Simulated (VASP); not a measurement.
Wanted: the native input for a VASP 6.6.1 run.

```yaml
Task: relaxation of cell and atoms
Functional: PBE
Potentials_or_basis: VASP PAW PBE potentials, release 64 (Cu, O)
Cutoff: 600 eV
k_mesh: 12 × 12 × 12
Occupations: gaussian, width 0.1 eV
Spin: no spin polarisation
Dipole_correction: no
Further_INCAR_settings: ALGO = Normal; EDIFF = 1e-06; IBRION = 2; EDIFFG = -0.01; NSW = 100; ISIF = 3
```

The structure of Cu3O2 lies in POSCAR:

```
Cu3O2
1.0
    2.9582488211      1.7079457532      2.1999138095
   -2.9582488211      1.7079457532      2.1999138095
    0.0000000000     -3.4158915064      2.1999138095
Cu O
3 2
Direct
    0.5000000000      0.0000000000      0.0000000000
    0.0000000000      0.5000000000      0.0000000000
    0.0000000000      0.0000000000      0.5000000000
    0.2644065019      0.2644065019      0.2644065019
    0.7355934981      0.7355934981      0.7355934981
```

One way to write it, as run:

INCAR

```
SYSTEM = Cu3O2
PREC = Accurate
ENCUT = 600
EDIFF = 1E-6
ISMEAR = 0
SIGMA = 0.1
LREAL = .FALSE.
LASPH = .TRUE.
NELM = 80
ALGO = Normal
ISIF = 3
LWAVE = .FALSE.
LCHARG = .FALSE.
GGA = PE
IBRION = 2
NSW = 100
EDIFFG = -0.01
```

KPOINTS

```
regular mesh
0
G
  12 12 12
  0 0 0
```

Potentials or basis: VASP PAW PBE potentials, release 64 (Cu, O).

Command:

```sh
$ cat potpaw_PBE.64/Cu/POTCAR potpaw_PBE.64/O/POTCAR > POTCAR
$ mpirun -np 1 vasp_std > vasp.out
```

Results of the run:

| Quantity | Value |
| --- | --- |
| Relaxed volume | 13.38 Å³/atom |
| Relaxed cell | a = 4.068 Å, b = 4.068 Å, c = 4.068 Å, α = 93.72°, β = 93.72°, γ = 93.72° |
| Space group after relaxing (to 0.1 Å) | R-3m (No. 166) |
| Energy gained by relaxing | 0.2 meV/atom |
| Ionic steps | 8 |
| Pressure after relaxing | 0.1 GPa |
| Band gap on the k mesh | zero (an odd number of electrons rules out a gap without spin polarisation) |

Caveat: an odd number of electrons without spin polarisation forces a metal; a magnetic or distorted state may lie lower.

Wall time 9.6 min on 1 thread of Intel(R) Xeon(R) 6975P-C (Granite Rapids) (shared host), peak memory 0.43 GiB.
